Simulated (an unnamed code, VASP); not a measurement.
**One calculation of Fe, two programs**

The input POSCAR:

```
Fe
1.0
    2.8654499046      0.0000000000      0.0000000000
    0.0000000000      2.8654499046      0.0000000000
    0.0000000000      0.0000000000     12.2898000000
Fe
2
Direct
    0.2500000000      0.2500000000      0.4475274879
    0.7500000000      0.7500000000      0.5524725121
```

Contents of INCAR.step1:

```
PREC = Accurate
ENCUT = 520
ISMEAR = -1
SIGMA = 0.08
LREAL = F
LASPH = T
NELM = 150
ISPIN = 2
MAGMOM = 2.5 2.5
LMAXMIX = 4
LDIPOL = T
IDIPOL = 3
DIPOL = 0.5 0.5 0.500
NBANDS = 19
GGA = PE
ALGO = Normal
EDIFF = 1E-4
LWAVE = T
LCHARG = F
```

INCAR.step2

```
PREC = Accurate
ENCUT = 520
EDIFF = 1E-6
ISMEAR = -1
SIGMA = 0.08
LREAL = F
LASPH = T
NELM = 150
ALGO = Normal
ISIF = 2
LWAVE = F
LCHARG = F
ISPIN = 2
MAGMOM = 2.5 2.5
LORBIT = 11
LMAXMIX = 4
LDIPOL = T
IDIPOL = 3
DIPOL = 0.5 0.5 0.500
METAGGA = R2SCAN
LMIXTAU = T
NBANDS = 19
ISTART = 1
```

Contents of KPOINTS:

```
regular mesh
0
Gamma
  11 11 1
```

Input for the unnamed code:

```yaml
crystal:
  lattice:
    - [2.8654499046, 0.0, 0.0]
    - [0.0, 2.8654499046, 0.0]
    - [0.0, 0.0, 12.2898]
  atoms:
    - { symbol: Fe, position: [0.25, 0.25, 0.4475274879], spin: 2.5 }
    - { symbol: Fe, position: [0.75, 0.75, 0.5524725121], spin: 2.5 }
magnetization:
  spin_polarized: true
kpoints:
  mp_grid: { grid: [11, 11, 1] }
scf:
  occupations: { method: fermi_dirac, width: 0.08 }
hamiltonian:
  xc: r2scan
  pseudopotentials: { kind: paw }
output:
  forces: true
  stress: true
  eigenvalues: true
efield:
  axis: 3
  amplitude: 0
  dipole_correction: true
```

Alike in both runs: task single point; functional r2SCAN; k mesh 11 × 11 × 1; occupations fermi-dirac, width 0.08 eV; collinear spin.

|  | VASP | unnamed code |
| --- | --- | --- |
| version | VASP 6.6.1 | unnamed code |
| potentials or method | VASP PAW PBE potentials, release 64 (Fe) | PAW with the unnamed code's default frozen-core files, scalar-relativistic |
| plane-wave cutoff (eV) | 520 | 500 |
| valence electrons in the cell | 16 | 32 |

The unnamed code gave:

```
rms of the force components (eV/Å)                            : 0.000
net moment per atom (μB)                                      : 3.13
size of the moment on the site where the two differ most (μB) : 3.06
```

Which values does VASP return?

rms of the force components (eV/Å): 0.015; net moment per atom (μB): 3.12; size of the moment on the site where the two differ most (μB): 3.03.

VASP's potentials were made for PBE, not for r2SCAN. Site moments also hang on the region over which each program counts them. Atom by atom the forces differ by 0.016 eV/Å (rms over components). VASP's potentials hold 16 valence electrons a cell and the unnamed code's 32, so a difference there can come from the potentials and not from the codes. The unnamed code's warnings: stability check not made, vacuum density over bound.

Run times:

- unnamed code: 6.5 s of wall time on 2 threads of an AMD EPYC 9R45 (Zen 5), started by `dft run input.yaml --threads 2 --pin off --max-ram 6144MiB --backend cpu --events-out ev --progress --plain --runs-dir out`.

Each run was timed once on a host shared with other jobs, which can slow it. A time includes anything else that the run computed. The unnamed code was a development build. These times show the scale of the cost.
